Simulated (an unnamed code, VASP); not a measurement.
**One calculation of Ta2N, two programs**

The input INCAR:

```
SYSTEM = Ta2N
ALGO = Normal
EDIFF = 1E-6
ENCUT = 520
GGA = PE
ISIF = 2
ISMEAR = 0
LASPH = .TRUE.
LCHARG = .FALSE.
LREAL = .FALSE.
LWAVE = .FALSE.
NBANDS = 20
NELM = 60
PREC = Accurate
SIGMA = 0.1
```

File KPOINTS:

```
k-points
0
G
  15 15 10
  0 0 0
```

POSCAR

```
Ta2N
1.0
    3.2688469961      0.0000000000      0.0000000000
   -1.6344234980      2.8309045396      0.0000000000
    0.0000000000      0.0000000000      5.0408211175
Ta N
2 1
Direct
    0.6666666700      0.3333333300      0.7075646204
    0.3333333300      0.6666666700      0.2924353796
    0.0000000000      0.0000000000      0.0000000000
```

Input for the unnamed code:

```yaml
crystal:
  lattice:
    - [3.2688469961, 0.0, 0.0]
    - [-1.634423498, 2.8309045396, 0.0]
    - [0.0, 0.0, 5.0408211175]
  atoms:
    - { symbol: Ta, position: [0.66666667, 0.33333333, 0.7075646204] }
    - { symbol: Ta, position: [0.33333333, 0.66666667, 0.2924353796] }
    - { symbol: "N", position: [0.0, 0.0, 0.0] }
basis:
  ecutwfc: 420
kpoints:
  mp_grid: { grid: [15, 15, 10] }
hamiltonian:
  xc: pbe
scf:
  occupations: { method: gaussian, width: 0.1 }
output:
  forces: true
  stress: true
  eigenvalues: true
```

Alike in both runs: task single point; functional PBE; k mesh 15 × 15 × 10; occupations gaussian, width 0.1 eV; no spin polarisation.

|  | VASP | unnamed code |
| --- | --- | --- |
| version | VASP 6.6.1 | unnamed code |
| potentials or method | VASP PAW PBE potentials, release 64 (Ta_pv, N) | scalar-relativistic, plane waves, PAW |
| plane-wave cutoff (eV) | 520 | 420 |
| valence electrons in the cell | 27 | 31 |

The unnamed code gave:

- gap on the k mesh at the Fermi level (eV): none
- pressure (GPa): -24.2
- traceless stress, the component that is largest in VASP (GPa): 3.24
- rms of the force components (eV/Å): 1.551

Question: Estimate VASP's values.

Answer: gap on the k mesh at the Fermi level (eV): none; pressure (GPa): -24.1; traceless stress, the component that is largest in VASP (GPa): 3.18; rms of the force components (eV/Å): 1.532.

Atom by atom the forces differ by 0.019 eV/Å (rms over components). A gap of «none» marks a metal or a gap that the smearing closes. VASP's potentials hold 27 valence electrons a cell and the unnamed code's 31, so a difference there can come from the potentials and not from the codes.

Spin-orbit coupling is off throughout.

Cost of the runs:

- unnamed code: 24 s of wall time on 1 thread (processor not recorded), started by `dft run input.yaml --threads 1 --pin off --max-ram 1331MiB --backend cpu --events-out ev --progress --plain --runs-dir out`.

Each run was timed once on a shared host, so it is rough. A time includes anything else that the run computed. The unnamed code was a development build.
